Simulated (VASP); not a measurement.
# YbH3 (Fm-3m) in VASP: single point with PBE

Aim: the single point of YbH3 with PBE.

All numbers are computed with VASP 6.6.1; they aren't measurements. Logs are shortened: lines on timing, memory, paths and dates and some standing lists are left out, and cuts for length are marked.

## Step 1: The cell of the first run

The structure is cubic, space group Fm-3m (No. 225). The conventional cell has a = 5.210 Å, b = 5.210 Å, c = 5.210 Å, α = 90.00°, β = 90.00°, γ = 90.00°. Within 3.0 Å of Yb (site symmetry m-3m) lie 14 H at 2.26 to 2.60 Å. Within 3.0 Å of H (site symmetry m-3m) lie 8 H at 2.26 Å and 6 Yb at 2.60 Å. Within 3.0 Å of H (site symmetry -43m) lie 4 Yb at 2.26 Å and 10 H at 2.26 to 2.60 Å.

## Step 2: Single point, PBE, collinear spin, ferromagnetic start

INCAR

```
SYSTEM = YbH3
  ALGO = Normal
  EDIFF = 1E-6
  ENCUT = 600
  GGA = PE
  GGA_COMPAT = .False.
  ISIF = 2
  ISMEAR = 1
  ISPIN = 2
  LASPH = .True.
  LCHARG = .False.
  LMAXMIX = 6
  LORBIT = 11
  LREAL = .False.
  LWAVE = .False.
  MAGMOM = 1 0 0 0
  NBANDS = 26
  NELM = 200
  PREC = Accurate
  SIGMA = 0.05
```

KPOINTS

```
k-points
0
Gamma
  7 7 7
  0 0 0
```

POSCAR

```
YbH3
1.0
    0.0000000000      2.6049710000      2.6049710000
    2.6049710000      0.0000000000      2.6049710000
    2.6049710000      2.6049710000      0.0000000000
Yb H
1 3
Direct
    0.0000000000      0.0000000000      0.0000000000
    0.5000000000      0.5000000000      0.5000000000
    0.2500000000      0.2500000000      0.2500000000
    0.7500000000      0.7500000000      0.7500000000
```

Potentials or basis: VASP PAW PBE potentials, release 64 (Yb, H).

Started as:

```console
$ cat potpaw_PBE.64/Yb/POTCAR potpaw_PBE.64/H/POTCAR > POTCAR
$ mpirun -np 1 vasp_std > vasp.out
```

OUTCAR:

```text
SYSTEM = YbH3
   EDIFF = 1E-6
   ENCUT = 600
   GGA = PE
   ISIF = 2
   ISMEAR = 1
   ISPIN = 2
   LASPH = .True.
   LORBIT = 11
   LREAL = .False.
   NELM = 200
   PREC = Accurate

 ion  position               nearest neighbor table
   1  0.000  0.000  0.000-   4 2.26   4 2.26   4 2.26   3 2.26   4 2.26   3 2.26   3 2.26   3 2.26

   2  0.500  0.500  0.500-
   3  0.250  0.250  0.250-   1 2.26   1 2.26   1 2.26   1 2.26
   4  0.750  0.750  0.750-   1 2.26   1 2.26   1 2.26   1 2.26

  LATTYP: Found a face centered cubic cell.
 ALAT       =     5.2099420000

  Lattice vectors:

 A1 = (   0.0000000000,   2.6049710000,   2.6049710000)
 A2 = (   2.6049710000,   0.0000000000,   2.6049710000)
 A3 = (   2.6049710000,   2.6049710000,   0.0000000000)

Analysis of symmetry for initial positions (statically):
=====================================================================
 Subroutine PRICEL returns:
 Original cell was already a primitive cell.

 Routine SETGRP: Setting up the symmetry group for a
 face centered cubic supercell.

 Subroutine GETGRP returns: Found 48 space group operations
 (whereof 48 operations were pure point group operations)
 out of a pool of 48 trial point group operations.

The static configuration has the point symmetry O_h .

Analysis of symmetry for dynamics (positions and initial velocities):
=====================================================================
 Subroutine PRICEL returns:
 Original cell was already a primitive cell.

 Routine SETGRP: Setting up the symmetry group for a
 face centered cubic supercell.

 Subroutine GETGRP returns: Found 48 space group operations
 (whereof 48 operations were pure point group operations)
 out of a pool of 48 trial point group operations.

The dynamic configuration has the point symmetry O_h .

Analysis of structural, dynamic, and magnetic symmetry:
=====================================================================
 Subroutine PRICEL returns:
 Original cell was already a primitive cell.

 Routine SETGRP: Setting up the symmetry group for a
 face centered cubic supercell.

 Subroutine GETGRP returns: Found 48 space group operations
 (whereof 48 operations were pure point group operations)
 out of a pool of 48 trial point group operations.

The overall configuration has the point symmetry O_h .

 Subroutine INISYM returns: Found 48 space group operations
 (whereof 48 operations are pure point group operations),
 and found     1 'primitive' translations

----------------------------------------------------------------------------------------

                                     Primitive cell

  volume of cell :      35.3540

  direct lattice vectors                    reciprocal lattice vectors
     0.000000000  2.604971000  2.604971000    -0.191940716  0.191940716  0.191940716
     2.604971000  0.000000000  2.604971000     0.191940716 -0.191940716  0.191940716
     2.604971000  2.604971000  0.000000000     0.191940716  0.191940716 -0.191940716

  length of vectors
     3.683985318  3.683985318  3.683985318     0.332451073  0.332451073  0.332451073

  position of ions in fractional coordinates (direct lattice)
     0.000000000  0.000000000  0.000000000
     0.500000000  0.500000000  0.500000000
     0.250000000  0.250000000  0.250000000
     0.750000000  0.750000000  0.750000000

  ion indices of the primitive-cell ions
   primitive index   ion index
                 1           1
                 2           2
                 3           3
                 4           4

----------------------------------------------------------------------------------------

 KPOINTS: k-points

Automatic generation of k-mesh.
 Grid dimensions read from file:
 generate k-points for:    7    7    7

 Generating k-lattice:

  Cartesian coordinates                     Fractional coordinates (reciprocal lattice)
    -0.027420102  0.027420102  0.027420102     0.142857143  0.000000000  0.000000000
     0.027420102 -0.027420102  0.027420102     0.000000000  0.142857143  0.000000000
     0.027420102  0.027420102 -0.027420102     0.000000000  0.000000000  0.142857143

  Length of vectors
     0.047493010  0.047493010  0.047493010

  Shift w.r.t. Gamma in fractional coordinates (k-lattice)
     0.000000000  0.000000000  0.000000000

 Subroutine IBZKPT returns following result:
 ===========================================

 Found     20 irreducible k-points:

 Following reciprocal coordinates:
            Coordinates               Weight
  0.000000  0.000000  0.000000      1.000000
  0.142857  0.000000  0.000000      8.000000
  0.285714  0.000000  0.000000      8.000000
  0.428571  0.000000  0.000000      8.000000
  0.142857  0.142857  0.000000      6.000000
  0.285714  0.142857  0.000000     24.000000
[... 12 lines left out ...]
 -0.428571  0.428571  0.142857     24.000000
 -0.285714  0.428571  0.142857     24.000000
   k-points           NKPTS =     20   k-points in BZ     NKDIM =     20   number of bands    NBANDS=     26
   number of dos      NEDOS =    301   number of ions     NIONS =      4
   total plane-waves  NPLWV =  27000
   dimension x,y,z NGX =    30 NGY =   30 NGZ =   30
   dimension x,y,z NGXF=    60 NGYF=   60 NGZF=   60
   ions per type =               1   3
   NGX,Y,Z   is equivalent  to a cutoff of  13.54, 13.54, 13.54 a.u.
   NGXF,Y,Z  is equivalent  to a cutoff of  27.08, 27.08, 27.08 a.u.
 SYSTEM =  YbH3
   PREC   = accura    normal or accurate (medium, high low for compatibility)
   ISTART =      0    job   : 0-new  1-cont  2-samecut
   ICHARG =      2    charge: 1-file 2-atom 10-const
   ISPIN  =      2    spin polarized calculation?
   LNONCOLLINEAR =      F non collinear calculations
   LSORBIT =      F    spin-orbit coupling
   LASPH  =      T    aspherical Exc in radial PAW
   ENCUT  =  600.0 eV  44.10 Ry    6.64 a.u.   7.36  7.36  7.36*2*pi/ulx,y,z
   NELM   =    200;   NELMIN=  2; NELMDL= -5     # of ELM steps
   EDIFF  = 0.1E-05   stopping-criterion for ELM
   LREAL  =      F    real-space projection
[... 7 lines left out ...]
   TEBEG  =    0.0;   TEEND  =   0.0 temperature during run
   PSTRESS=    0.0 pullay stress
   NELECT =      27.0000    total number of electrons
   NUPDOWN=      -1.0000    fix difference up-down
   EMIN   =  10.00;   EMAX   =-10.00  energy-range for DOS
   EFERMI =   0.00;   METHOD = LEGACY
   ISMEAR =     1;   SIGMA  =   0.05  broadening in eV -4-tet -1-fermi 0-gaus
   EFERMI_NEDOS =   21; number of points for ismear=-14 and -15
   IALGO  =     38    algorithm
   IMIX   =      4    mixing-type and parameters
     AMIX     =   0.40;   BMIX     =  1.00
     AMIX_MAG =   1.60;   BMIX_MAG =  1.00
  volume/ion in A,a.u.               =       8.84        59.65
  Fermi-wavevector in a.u.,A,eV,Ry     =   1.496407  2.827800 30.466645  2.239235
  Thomas-Fermi vector in A             =   2.608428
   LORBIT       =     11    0 simple, 1 ext, 2 COOP (PROOUT), +10 PAW based schemes
   GGA     = PE    functional components
   LHFCALC =     F    Hartree Fock is set to
   AEXX    =    0.0000 exact exchange contribution
   IVDW    =     0    specifies the selected vdW correction
   LEPSILON=     F    determine dielectric tensor
   LRPA    =     F    only Hartree local field effects (RPA)
 spin polarized calculation
 Methfessel and Paxton  Order N= 1 SIGMA  =   0.05
  energy-cutoff  :      600.00
  volume of cell :       35.35
 maximum number of plane-waves:      1243
 NGX is ok and might be reduce to    30

 number of electron      26.9999996 magnetization      -0.0279781

 number of electron      26.9999996 magnetization       0.0698234

 Free energy of the ion-electron system (eV)
  ---------------------------------------------------
  ext. energy  EPLUGINS =         0.00000000
  ---------------------------------------------------
  free energy    TOTEN  =       -15.23553695 eV

  energy without entropy =      -15.23535467  energy(sigma->0) =      -15.23547619

 E-fermi :   1.4013     XC(G=0): -10.8776

 val. band max:        1.3566348112   @ k =   0.4286   0.2857   0.1429
 cond. band min:       1.4034619285   @ k =   0.4286   0.2857   0.1429
 fundamental gap:      0.0468271173
 Fermi energy:         1.4013052063

 spin component 1

 k-point     1 :       0.0000    0.0000    0.0000
  band No.  band energies     occupation
      1     -49.6968      1.00000
      2     -21.7222      1.00000
      3     -21.7222      1.00000
      4     -21.7222      1.00000
      5      -7.0715      1.00000
      6      -0.0186      1.00000
[... 17 lines left out ...]
     24      21.6262      0.00000
     25      21.6262      0.00000
[... 508 lines left out ...]
      2     -22.0120      1.00000
      3     -21.9819      1.00000
      4     -21.8453      1.00000
      5      -2.4926      1.00000
      6      -1.8842      1.00000
[... 17 lines left out ...]
     24      20.4914      0.00000
     25      21.1395      0.00000
 Fermi energy:         1.4013052063

 spin component 2

 k-point     1 :       0.0000    0.0000    0.0000
  band No.  band energies     occupation
      1     -49.6687      1.00000
      2     -21.7024      1.00000
      3     -21.7024      1.00000
      4     -21.7024      1.00000
      5      -7.0671      1.00000
      6       0.0327      1.00000
[... 17 lines left out ...]
     24      21.6338      0.00000
     25      21.6338      0.00000
[... 508 lines left out ...]
      2     -21.9927      1.00000
      3     -21.9626      1.00000
      4     -21.8257      1.00000
      5      -2.4883      1.00000
      6      -1.8779      1.00000
[... 17 lines left out ...]
     24      20.4983      0.00000
     25      21.1478      0.00000
 [bands above 25 left out]

------------------------ aborting loop because EDIFF is reached ----------------------------------------

  FORCE on cell =-STRESS in cart. coord.  units (eV):
  Direction    XX          YY          ZZ          XY          YZ          ZX
  --------------------------------------------------------------------------------------
  -------------------------------------------------------------------------------------
  Total       -1.2550789     -1.2550789     -1.2550789     -0.0000000     -0.0000000     -0.0000000
  in kB      -56.8778184    -56.8778184    -56.8778184     -0.0000000     -0.0000000     -0.0000000
  external PRESSURE =     -56.8778184 kB  Pullay stress =       0.0000000 kB

 VOLUME and BASIS-vectors are now :
 -----------------------------------------------------------------------------
  energy-cutoff  :      600.00
  volume of cell :       35.35
      direct lattice vectors                 reciprocal lattice vectors
     0.000000000  2.604971000  2.604971000    -0.191940716  0.191940716  0.191940716
     2.604971000  0.000000000  2.604971000     0.191940716 -0.191940716  0.191940716
     2.604971000  2.604971000  0.000000000     0.191940716  0.191940716 -0.191940716

 POSITION                                       TOTAL-FORCE (eV/Angst)
 -----------------------------------------------------------------------------------
      0.00000      0.00000      0.00000         0.000000     -0.000000      0.000000
      2.60497      2.60497      2.60497         0.000000     -0.000000     -0.000000
      1.30249      1.30249      1.30249        -0.000000     -0.000000     -0.000000
      3.90746      3.90746      3.90746         0.000000      0.000000      0.000000
 -----------------------------------------------------------------------------------
    total drift:                                0.000000     -0.000000     -0.000000

  FREE ENERGIE OF THE ION-ELECTRON SYSTEM (eV)
  ---------------------------------------------------
  free  energy   TOTEN  =       -15.2355369521 eV

  energy  without entropy=      -15.2353546657  energy(sigma->0) =      -15.23547619

 total charge

# of ion       s       p       d       f       tot
--------------------------------------------------
    1        2.108   6.046   0.471  13.429  22.055
    2        0.455   0.006   0.000   0.000   0.461
    3        0.542   0.006   0.000   0.000   0.548
    4        0.542   0.006   0.000   0.000   0.548
--------------------------------------------------
tot          3.647   6.064   0.471  13.429  23.611

 magnetization (x)

# of ion       s       p       d       f       tot
--------------------------------------------------
    1        0.000  -0.001   0.002   0.063   0.065
    2        0.000   0.000   0.000   0.000   0.000
    3        0.000   0.000   0.000   0.000   0.000
    4        0.000   0.000   0.000   0.000   0.000
--------------------------------------------------
tot          0.001  -0.001   0.002   0.063   0.066
```

It took 89 s on 1 thread of Intel Xeon 8481C, shared host; peak memory 0.22 GiB.

What came out:

```yaml
Free_energy: -15.2355 eV
Pressure: -5.7 GPa
Net_moment: 0.07 μB per cell
Site_moments: Yb +0.07; H +0.00 μB
Valence_electrons_inside_the_program's_atomic_spheres: Yb 22.05; H 0.46, 0.55 (each value once)
```

Levels at points of the mesh, in eV from the Fermi level:
Spin up:
| k point | band 9 | band 10 | band 11 | band 12 | band 13 | band 14 | band 15 | band 16 | band 17 | band 18 |
| --- | --- | --- | --- | --- | --- | --- | --- | --- | --- | --- |
| (0.00, 0.00, 0.00) | -0.45 | -0.33 | -0.33 | -0.33 | 1.24 | 2.56 | 3.18 | 3.18 | 3.18 | 5.87 |
Spin down:
| k point | band 9 | band 10 | band 11 | band 12 | band 13 | band 14 | band 15 | band 16 | band 17 | band 18 |
| --- | --- | --- | --- | --- | --- | --- | --- | --- | --- | --- |
| (0.00, 0.00, 0.00) | -0.40 | -0.30 | -0.30 | -0.30 | 1.29 | 2.57 | 3.19 | 3.19 | 3.19 | 5.88 |

Caveat: the cell stands under tension; spin-orbit coupling is left out, which moves the levels of the heavy elements.
